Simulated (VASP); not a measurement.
Ga16HN16 (a cell with a defect): single point with PBE

Ga16HN16 (a cell with a defect):

```
Ga N H
1.0
     6.43724    0.00000    0.00000
    -3.21862    5.57482    0.00000
     0.00000    0.00000   10.48707
Ga N H
16 16 1
Direct
  0.33176 0.16553 0.25173
  0.16721 0.33360 0.50285
  0.33609 0.16771 0.75400
  0.16237 0.32455 0.99811
  0.33401 0.66668 0.24813
  0.16719 0.83294 0.50285
  0.33404 0.66670 0.75364
  0.16218 0.83717 0.99810
  0.83451 0.16576 0.25176
  0.66682 0.33305 0.49976
  0.83249 0.16801 0.75409
  0.66597 0.33255 0.00609
  0.83448 0.66801 0.25174
  0.66700 0.83315 0.50291
  0.83246 0.66374 0.75410
  0.67747 0.83832 0.99797
  0.33121 0.16527 0.43842
  0.16637 0.33210 0.18642
  0.34903 0.17421 0.93848
  0.16740 0.33393 0.68927
  0.33407 0.66671 0.43655
  0.16633 0.83361 0.18641
  0.33467 0.66707 0.93938
  0.16737 0.83280 0.68928
  0.83482 0.16556 0.43847
  0.66659 0.33291 0.19594
  0.82536 0.17576 0.93843
  0.66670 0.33298 0.68369
  0.83479 0.66853 0.43845
  0.66877 0.83403 0.18635
  0.82518 0.64864 0.93843
  0.66694 0.83312 0.68934
  0.99937 0.99931 0.93594
```

```json
{
 "Program": "VASP 6.6.1",
 "Task": "single point",
 "Functional": "PBE",
 "Potentials or basis": "VASP PAW PBE potentials, release 64 (Ga_d, N, H)",
 "Cutoff": "520 eV",
 "k mesh": "1 × 1 × 1",
 "Occupations": "fermi-dirac, width 0.01 eV",
 "Spin": "no spin polarisation"
}
```

| Item | Value |
| --- | --- |
| Largest force | 0.051 eV/Å |

Forces in eV/Å, atoms in the order of the input:
```
Ga  -0.009 -0.004 -0.003
Ga   0.004  0.003  0.001
Ga   0.001  0.001 -0.002
Ga  -0.004 -0.012 -0.006
Ga   0.001  0.000 -0.005
Ga   0.005 -0.001  0.002
Ga   0.003  0.001  0.018
Ga  -0.005  0.003 -0.006
Ga   0.005 -0.003 -0.007
Ga  -0.001 -0.001 -0.014
Ga  -0.005  0.003 -0.005
Ga   0.002 -0.001 -0.015
Ga   0.000  0.006 -0.006
Ga   0.001 -0.001  0.001
Ga   0.000 -0.006 -0.007
Ga  -0.010 -0.002 -0.001
N    0.004  0.002  0.004
N    0.002  0.002  0.005
N    0.043  0.024  0.011
N   -0.002 -0.005  0.001
N   -0.003 -0.002  0.005
N    0.002  0.000  0.004
N   -0.001 -0.001 -0.013
N   -0.006  0.001  0.001
N   -0.001  0.000  0.003
N    0.002  0.002  0.011
N   -0.018 -0.001  0.011
N    0.003  0.001  0.002
N   -0.001 -0.001  0.003
N   -0.005 -0.004  0.003
N   -0.010 -0.011  0.010
N    0.000  0.001  0.000
H    0.006  0.003 -0.005
```

Levels at points of the mesh, in eV from the Fermi level:
| k point | band 141 | band 142 | band 143 | band 144 | band 145 | band 146 | band 147 | band 148 | band 149 | band 150 |
| --- | --- | --- | --- | --- | --- | --- | --- | --- | --- | --- |
| (0.00, 0.00, 0.00) | -1.55 | -1.20 | -1.01 | -1.01 | -0.28 | 0.76 | 2.65 | 2.69 | 2.86 | 2.87 |

Wall time 2.2 min on 1 thread of Intel(R) Xeon(R) Platinum 8375C CPU @ 2.90GHz (Ice Lake), with other jobs on the host, peak memory 0.42 GiB.

Caveat: the k points lie up to 1.13 Å⁻¹ apart, too coarse for converged energies, forces and pressures; the cell carries a net charge on a neutralising background, which shifts energy and pressure; the cell is charged against a uniform background, so pressure and absolute levels hang on convention.
